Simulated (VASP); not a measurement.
# Y2Si3O (P6/mmm) in VASP: notebook

Runs on Y2Si3O. Level: PBE. Tasks: single point, relaxation of cell and atoms.

Program: VASP 6.6.1. These are calculated values, not measurements. Logs are shortened: lines on timing, memory, paths and dates and some standing lists are left out, and cuts for length are marked.

## (1) The cell of the first run

Symmetry: P6/mmm, No. 191, hexagonal system. Conventional cell: a = 4.981 Å, b = 4.981 Å, c = 5.262 Å, α = 90.00°, β = 90.00°, γ = 120.00°. Within 3.8 Å of Y (site symmetry -6m2) lie 3 Y at 2.88 Å and 3 O at 2.88 Å and 6 Si at 3.00 Å. Si (site symmetry mmm) has 4 Si at 2.49 Å and 4 Y at 3.00 Å within 3.3 Å. Within 3.8 Å of O (site symmetry 6/mmm) lie 6 Y at 2.88 Å and 12 Si at 3.62 Å.

The cell was generated, and may not be a known phase.

## (2) Single point, PBE

File INCAR:

```
SYSTEM = Y2Si3O
  ALGO = Normal
  EDIFF = 1E-6
  ENCUT = 520
  GGA = PE
  ISIF = 2
  ISMEAR = 0
  LASPH = .True.
  LCHARG = .False.
  LREAL = .False.
  LWAVE = .False.
  NBANDS = 29
  NELM = 60
  PREC = Accurate
  SIGMA = 0.1
```

File KPOINTS:

```
k-points
0
Gamma
  12 12 8
  0 0 0
```

File POSCAR:

```
Y2Si3O
1.0
    4.9805991591      0.0000000000      0.0000000000
   -2.4902995795      4.3133253978      0.0000000000
    0.0000000000      0.0000000000      5.2624398981
Y Si O
2 3 1
Direct
    0.3333333333      0.6666666667      0.0000000000
    0.6666666667      0.3333333333      0.0000000000
    0.5000000000      0.0000000000      0.5000000000
    0.0000000000      0.5000000000      0.5000000000
    0.5000000000      0.5000000000      0.5000000000
    0.0000000000      0.0000000000      0.0000000000
```

Potentials or basis: VASP PAW PBE potentials, release 64 (Y_sv, Si, O).

On the command line:

```sh
cat potpaw_PBE.64/Y_sv/POTCAR potpaw_PBE.64/Si/POTCAR potpaw_PBE.64/O/POTCAR > POTCAR
mpirun -np 1 vasp_std > vasp.out
```

OUTCAR:

```text
SYSTEM = Y2Si3O
   EDIFF = 1E-6
   ENCUT = 520
   GGA = PE
   ISIF = 2
   ISMEAR = 0
   LASPH = .True.
   LREAL = .False.
   NELM = 60
   PREC = Accurate

 ion  position               nearest neighbor table
   1  0.333  0.667  0.000-   2 2.88   6 2.88   2 2.88   6 2.88   6 2.88   2 2.88   3 3.00   3 3.00
                             4 3.00   4 3.00   5 3.00   5 3.00
   2  0.667  0.333  0.000-   1 2.88   6 2.88   1 2.88   6 2.88   6 2.88   1 2.88   3 3.00   3 3.00
                             4 3.00   4 3.00   5 3.00   5 3.00
   3  0.500  0.000  0.500-   5 2.49   5 2.49   4 2.49   4 2.49   1 3.00   2 3.00   1 3.00   2 3.00

   4  0.000  0.500  0.500-   3 2.49   3 2.49   5 2.49   5 2.49   1 3.00   2 3.00   1 3.00   2 3.00

   5  0.500  0.500  0.500-   3 2.49   3 2.49   4 2.49   4 2.49   1 3.00   2 3.00   1 3.00   2 3.00

   6  0.000  0.000  0.000-   1 2.88   2 2.88   1 2.88   2 2.88   2 2.88   1 2.88

  LATTYP: Found a hexagonal cell.
 ALAT       =     4.9805991591
 C/A-ratio  =     1.0565877177

  Lattice vectors:

 A1 = (   4.9805991591,   0.0000000000,   0.0000000000)
 A2 = (  -2.4902995795,   4.3133253978,   0.0000000000)
 A3 = (   0.0000000000,   0.0000000000,   5.2624398981)

Analysis of symmetry for initial positions (statically):
=====================================================================
 Subroutine PRICEL returns:
 Original cell was already a primitive cell.

 Routine SETGRP: Setting up the symmetry group for a
 hexagonal supercell.

 Subroutine GETGRP returns: Found 24 space group operations
 (whereof 24 operations were pure point group operations)
 out of a pool of 24 trial point group operations.

The static configuration has the point symmetry D_6h.

Analysis of symmetry for dynamics (positions and initial velocities):
=====================================================================
 Subroutine PRICEL returns:
 Original cell was already a primitive cell.

 Routine SETGRP: Setting up the symmetry group for a
 hexagonal supercell.

 Subroutine GETGRP returns: Found 24 space group operations
 (whereof 24 operations were pure point group operations)
 out of a pool of 24 trial point group operations.

The dynamic configuration has the point symmetry D_6h.

 Subroutine INISYM returns: Found 24 space group operations
 (whereof 24 operations are pure point group operations),
 and found     1 'primitive' translations

----------------------------------------------------------------------------------------

                                     Primitive cell

  volume of cell :     113.0527

  direct lattice vectors                    reciprocal lattice vectors
     4.980599159  0.000000000  0.000000000     0.200779057  0.115919842  0.000000000
    -2.490299579  4.313325398  0.000000000     0.000000000  0.231839685  0.000000000
     0.000000000  0.000000000  5.262439898     0.000000000  0.000000000  0.190025923

  length of vectors
     4.980599159  4.980599159  5.262439898     0.231839685  0.231839685  0.190025923

  position of ions in fractional coordinates (direct lattice)
     0.333333333  0.666666667  0.000000000
     0.666666667  0.333333333  0.000000000
     0.500000000  0.000000000  0.500000000
     1.000000000  0.500000000  0.500000000
     0.500000000  0.500000000  0.500000000
     0.000000000  0.000000000  0.000000000

  ion indices of the primitive-cell ions
   primitive index   ion index
                 1           1
                 2           2
                 3           3
                 4           4
                 5           5
                 6           6

----------------------------------------------------------------------------------------

 KPOINTS: k-points

Automatic generation of k-mesh.
 Grid dimensions read from file:
 generate k-points for:   12   12    8

 Generating k-lattice:

  Cartesian coordinates                     Fractional coordinates (reciprocal lattice)
     0.016731588  0.009659987  0.000000000     0.083333333  0.000000000  0.000000000
     0.000000000  0.019319974  0.000000000     0.000000000  0.083333333  0.000000000
     0.000000000  0.000000000  0.023753240     0.000000000  0.000000000  0.125000000

  Length of vectors
     0.019319974  0.019319974  0.023753240

  Shift w.r.t. Gamma in fractional coordinates (k-lattice)
     0.000000000  0.000000000  0.000000000

 Subroutine IBZKPT returns following result:
 ===========================================

 Found     95 irreducible k-points:

 Following reciprocal coordinates:
            Coordinates               Weight
  0.000000  0.000000  0.000000      1.000000
  0.083333 -0.000000  0.000000      6.000000
  0.166667  0.000000  0.000000      6.000000
  0.250000  0.000000  0.000000      6.000000
  0.333333  0.000000  0.000000      6.000000
  0.416667  0.000000  0.000000      6.000000
[... 16 lines left out ...]
  0.250000  0.000000  0.125000     12.000000
  0.333333  0.000000  0.125000     12.000000
 [... further k-points ...]
   k-points           NKPTS =     95   k-points in BZ     NKDIM =     95   number of bands    NBANDS=     29
   number of dos      NEDOS =    301   number of ions     NIONS =      6
   total plane-waves  NPLWV =  64000
   dimension x,y,z NGX =    40 NGY =   40 NGZ =   40
   dimension x,y,z NGXF=    80 NGYF=   80 NGZF=   80
   ions per type =               2   3   1
   NGX,Y,Z   is equivalent  to a cutoff of  13.35, 13.35, 12.64 a.u.
   NGXF,Y,Z  is equivalent  to a cutoff of  26.70, 26.70, 25.27 a.u.
 SYSTEM =  Y2Si3O
   PREC   = accura    normal or accurate (medium, high low for compatibility)
   ISTART =      0    job   : 0-new  1-cont  2-samecut
   ICHARG =      2    charge: 1-file 2-atom 10-const
   ISPIN  =      1    spin polarized calculation?
   LNONCOLLINEAR =      F non collinear calculations
   LSORBIT =      F    spin-orbit coupling
   LASPH  =      T    aspherical Exc in radial PAW
   ENCUT  =  520.0 eV  38.22 Ry    6.18 a.u.   9.26  9.26  9.78*2*pi/ulx,y,z
   NELM   =     60;   NELMIN=  2; NELMDL= -5     # of ELM steps
   EDIFF  = 0.1E-05   stopping-criterion for ELM
   LREAL  =      F    real-space projection
   EDIFFG = 0.1E-04   stopping-criterion for IOM
   NSW    =      0    number of steps for IOM
   IBRION =     -1    ionic relax: 0-MD 1-quasi-New 2-CG
   NFREE  =      0    steps in history (QN), initial steepest desc. (CG)
   ISIF   =      2    stress and relaxation
   ISYM   =      2    0-nonsym 1-usesym 2-fastsym
   POTIM  = 0.5000    time-step for ionic-motion
   TEBEG  =    0.0;   TEEND  =   0.0 temperature during run
   PSTRESS=    0.0 pullay stress
   NELECT =      40.0000    total number of electrons
   NUPDOWN=      -1.0000    fix difference up-down
   EMIN   =  10.00;   EMAX   =-10.00  energy-range for DOS
   EFERMI =   0.00;   METHOD = LEGACY
   ISMEAR =     0;   SIGMA  =   0.10  broadening in eV -4-tet -1-fermi 0-gaus
   EFERMI_NEDOS =   21; number of points for ismear=-14 and -15
   IALGO  =     38    algorithm
   IMIX   =      4    mixing-type and parameters
     AMIX     =   0.40;   BMIX     =  1.00
     AMIX_MAG =   1.60;   BMIX_MAG =  1.00
  volume/ion in A,a.u.               =      18.84       127.15
  Fermi-wavevector in a.u.,A,eV,Ry     =   1.157891  2.188098 18.241502  1.340713
  Thomas-Fermi vector in A             =   2.294499
   LORBIT       =      0    0 simple, 1 ext, 2 COOP (PROOUT), +10 PAW based schemes
   GGA     = PE    functional components
   LHFCALC =     F    Hartree Fock is set to
   AEXX    =    0.0000 exact exchange contribution
   IVDW    =     0    specifies the selected vdW correction
   LEPSILON=     F    determine dielectric tensor
   LRPA    =     F    only Hartree local field effects (RPA)
 non-spin polarized calculation
 Gauss-broadening in eV      SIGMA  =   0.10
  energy-cutoff  :      520.00
  volume of cell :      113.05
 maximum number of plane-waves:      3091
 NGX is ok and might be reduce to    40

 number of electron      40.0000004 magnetization

 Free energy of the ion-electron system (eV)
  ---------------------------------------------------
  ext. energy  EPLUGINS =         0.00000000
  ---------------------------------------------------
  free energy    TOTEN  =       -35.33522319 eV

  energy without entropy =      -35.31738224  energy(sigma->0) =      -35.32630272

 E-fermi :   5.1320     XC(G=0): -10.2284

 val. band max:        5.1088492189   @ k =   0.3333   0.0000   0.3750
 cond. band min:       5.1396155383   @ k =   0.3333   0.2500   0.2500
 fundamental gap:      0.0307663194
 Fermi energy:         5.1319597514

 k-point     1 :       0.0000    0.0000    0.0000
  band No.  band energies     occupation
      1     -37.6472      2.00000
      2     -37.2587      2.00000
      3     -18.2435      2.00000
      4     -18.2435      2.00000
      5     -17.5978      2.00000
      6     -17.1820      2.00000
[... 21 lines left out ...]
     28       9.5355      0.00000
     29       9.5358      0.00000

 k-point     2 :       0.0833   -0.0000    0.0000
  band No.  band energies     occupation
      1     -37.6415      2.00000
      2     -37.2647      2.00000
      3     -18.2515      2.00000
      4     -18.2291      2.00000
      5     -17.5917      2.00000
      6     -17.1884      2.00000
[... 21 lines left out ...]
     28       9.4641      0.00000
     29       9.6582      0.00000

 k-point     3 :       0.1667    0.0000    0.0000
  band No.  band energies     occupation
      1     -37.6250      2.00000
      2     -37.2824      2.00000
      3     -18.2727      2.00000
      4     -18.1883      2.00000
      5     -17.5738      2.00000
      6     -17.2072      2.00000
[... 21 lines left out ...]
     28       9.3777      0.00000
     29       9.5564      0.00000

 k-point     4 :       0.2500    0.0000    0.0000
  band No.  band energies     occupation
      1     -37.5992      2.00000
      2     -37.3097      2.00000
      3     -18.3005      2.00000
      4     -18.1283      2.00000
      5     -17.5460      2.00000
      6     -17.2362      2.00000
[... 21 lines left out ...]
     28       9.3697      0.00000
     29       9.3977      0.00000

 k-point     5 :       0.3333    0.0000    0.0000
  band No.  band energies     occupation
      1     -37.5673      2.00000
      2     -37.3431      2.00000
      3     -18.3269      2.00000
      4     -18.0616      2.00000
      5     -17.5116      2.00000
      6     -17.2718      2.00000
[... 21 lines left out ...]
     28       9.2907      0.00000
     29       9.5153      0.00000
[... 510 lines left out ...]
     28       8.6606      0.00000
     29       9.4883      0.00000

 k-point    22 :       0.1667    0.0000    0.1250
  band No.  band energies     occupation
      1     -37.6249      2.00000
      2     -37.2824      2.00000
      3     -18.2725      2.00000
      4     -18.1880      2.00000
      5     -17.5780      2.00000
      6     -17.2088      2.00000
[... 21 lines left out ...]
     28       8.9716      0.00000
     29       9.4128      0.00000

 k-point    23 :       0.2500    0.0000    0.1250
  band No.  band energies     occupation
      1     -37.5991      2.00000
      2     -37.3097      2.00000
      3     -18.3002      2.00000
      4     -18.1281      2.00000
      5     -17.5500      2.00000
      6     -17.2381      2.00000
[... 21 lines left out ...]
     28       9.2690      0.00000
     29       9.5659      0.00000

 k-point    24 :       0.3333    0.0000    0.1250
  band No.  band energies     occupation
      1     -37.5672      2.00000
      2     -37.3431      2.00000
      3     -18.3266      2.00000
      4     -18.0614      2.00000
      5     -17.5154      2.00000
      6     -17.2739      2.00000
[... 21 lines left out ...]
     28       9.3856      0.00000
     29       9.9424      0.00000

 [... further k-points ...]
[... 5 lines left out ...]
  --------------------------------------------------------------------------------------
  -------------------------------------------------------------------------------------
  Total       -0.0212283     -0.0212283     -0.0620159     -0.0000000     -0.0000000     -0.0000000
  in kB       -0.3008467     -0.3008467     -0.8788859     -0.0000000     -0.0000000     -0.0000000
  external PRESSURE =      -0.4935264 kB  Pullay stress =       0.0000000 kB

 VOLUME and BASIS-vectors are now :
 -----------------------------------------------------------------------------
  energy-cutoff  :      520.00
  volume of cell :      113.05
      direct lattice vectors                 reciprocal lattice vectors
     4.980599159  0.000000000  0.000000000     0.200779057  0.115919842  0.000000000
    -2.490299579  4.313325398  0.000000000     0.000000000  0.231839685  0.000000000
     0.000000000  0.000000000  5.262439898     0.000000000  0.000000000  0.190025923

 POSITION                                       TOTAL-FORCE (eV/Angst)
 -----------------------------------------------------------------------------------
     -0.00000      2.87555      0.00000        -0.000000      0.000000      0.000000
      2.49030      1.43778      0.00000         0.000000     -0.000000      0.000000
      2.49030      0.00000      2.63122        -0.000000      0.000000      0.000000
     -1.24515      2.15666      2.63122        -0.000000      0.000000      0.000000
      1.24515      2.15666      2.63122        -0.000000      0.000000      0.000000
      0.00000      0.00000      0.00000        -0.000000      0.000000      0.000000
 -----------------------------------------------------------------------------------
    total drift:                                0.000000     -0.000000      0.000000

  FREE ENERGIE OF THE ION-ELECTRON SYSTEM (eV)
  ---------------------------------------------------
  free  energy   TOTEN  =       -35.3352231882 eV

  energy  without entropy=      -35.3173822434  energy(sigma->0) =      -35.32630272
```

Wall time 6.1 min (1 thread of AMD EPYC 7R13 (Zen 3), shared host); peak memory 0.43 GiB.

What came out:

| Quantity | Value |
| --- | --- |
| Free energy | -35.3352 eV |
| Pressure | 0.0 GPa |
| Band gap on the k mesh | zero (bands 20 and 21 overlap by 1.43 eV) |

## (3) Relaxation of cell and atoms, PBE, collinear spin, ferromagnetic start

This run uses another cell than the first one, of 15.43 Å³/atom.

File INCAR:

```
SYSTEM = Y2Si3O
PREC = Accurate
ENCUT = 600
EDIFF = 1E-6
ISMEAR = 0
SIGMA = 0.1
LREAL = .FALSE.
LASPH = .TRUE.
NELM = 150
ALGO = Normal
ISIF = 3
LWAVE = .FALSE.
LCHARG = .FALSE.
ISPIN = 2
MAGMOM = 0 0 0 0 0 1
LORBIT = 11
LMAXMIX = 4
GGA = PE
IBRION = 2
NSW = 90
EDIFFG = -0.04
```

File KPOINTS:

```
Automatic mesh
0
G
  3 3 6
  0 0 0
```

File POSCAR:

```
Y2Si3O
1.0
    5.8508520700      0.0000000000      0.0000000000
   -2.9254260300      5.0669865200      0.0000000000
    0.0000000000      0.0000000000      3.1224095400
Y Si O
2 3 1
Direct
    0.3333333300      0.6666666700      0.0000000000
    0.6666666700      0.3333333300      0.0000000000
    0.5000000000      0.0000000000      0.5000000000
    0.0000000000      0.5000000000      0.5000000000
    0.5000000000      0.5000000000      0.5000000000
    0.0000000000      0.0000000000      0.0000000000
```

Potentials or basis: VASP PAW PBE potentials, release 64 (Y_sv, Si, O).

On the command line:

```sh
cat potpaw_PBE.64/Y_sv/POTCAR potpaw_PBE.64/Si/POTCAR potpaw_PBE.64/O/POTCAR > POTCAR
mpirun -np 1 vasp_std > vasp.out
```

Wall time 27 min (1 thread of AMD EPYC 7R13 (Zen 3), shared host); peak memory 0.3 GiB.

It converged, with:

- Free energy: -34.2538 eV
- Relaxed volume: 18.77 Å³/atom
- Relaxed cell: a = 5.095 Å, b = 5.095 Å, c = 5.010 Å, α = 90.00°, β = 90.00°, γ = 120.00°
- Space group after relaxing (to 0.1 Å): P6/mmm (No. 191)
- Energy gained by relaxing: 2466.3 meV/atom
- Ionic steps: 12
- Pressure after relaxing: 0.0 GPa
- Band gap on the k mesh: zero (filled and empty bands overlap)
- Net moment: -0.04 μB per cell
- Valence electrons inside the program's atomic spheres: Y 9.83; Si 1.66; O 4.84

The path:
```tsv
step	energy change (eV)	largest force (eV/Å)	pressure (GPa)	volume (Å³)
1	0.0000	0.0000	72.29	92.57
2	-9.8235	0.0000	-10.52	218.29
3	-11.6214	0.0000	-1.70	161.87
4	-11.6169	0.0000	-2.21	163.52
5	-12.3823	0.0000	-3.38	158.84
6	-14.0276	0.0000	-7.92	140.49
7	-14.5994	0.0000	-4.24	125.68
8	-14.7726	0.0000	-0.56	116.26
9	-14.7848	0.0000	1.05	112.97
10	-14.7847	0.0000	0.79	113.49
11	-14.7974	0.0000	0.17	112.80
12	-14.7979	0.0000	0.03	112.63
```

Final structure:
```cif
data_structure
_symmetry_space_group_name_H-M 'P 1'
_symmetry_Int_Tables_number 1
_cell_length_a 5.0948
_cell_length_b 5.0948
_cell_length_c 5.0104
_cell_angle_alpha 90.000
_cell_angle_beta 90.000
_cell_angle_gamma 120.000
_cell_volume 112.63
loop_
_atom_site_label
_atom_site_type_symbol
_atom_site_fract_x
_atom_site_fract_y
_atom_site_fract_z
_atom_site_occupancy
Y1 Y 0.33333 0.66667 0.00000 1
Y2 Y 0.66667 0.33333 0.00000 1
Si1 Si 0.50000 0.00000 0.50000 1
Si2 Si 0.00000 0.50000 0.50000 1
Si3 Si 0.50000 0.50000 0.50000 1
O1 O 0.00000 0.00000 0.00000 1
```

Levels at points of the mesh, in eV from the Fermi level:
Spin up:
```csv
k point,band 17,band 18,band 19,band 20,band 21,band 22,band 23,band 24
"(0.00, 0.00, 0.00)",-1.22,-1.22,-0.95,-0.95,-0.16,0.07,2.70,2.70
"(0.00, 0.00, 0.50)",-2.02,-2.02,-1.06,0.69,0.69,0.85,1.30,3.87
```
Spin down:
```
           k point  band 17  band 18  band 19  band 20  band 21  band 22  band 23  band 24
(0.00, 0.00, 0.00)    -1.23    -1.23    -0.95    -0.95    -0.18     0.07     2.69     2.69
(0.00, 0.00, 0.50)    -2.03    -2.03    -1.07     0.68     0.68     0.84     1.30     3.86
```

Caveat: the k points lie up to 0.47 Å⁻¹ apart in the final cell, too coarse for converged energies and pressures of a metal; the volume moved by over 15 % at a fixed basis, so the end points are rough.

The gap in the log of VASP goes by the Fermi energy; the results here count the filled bands.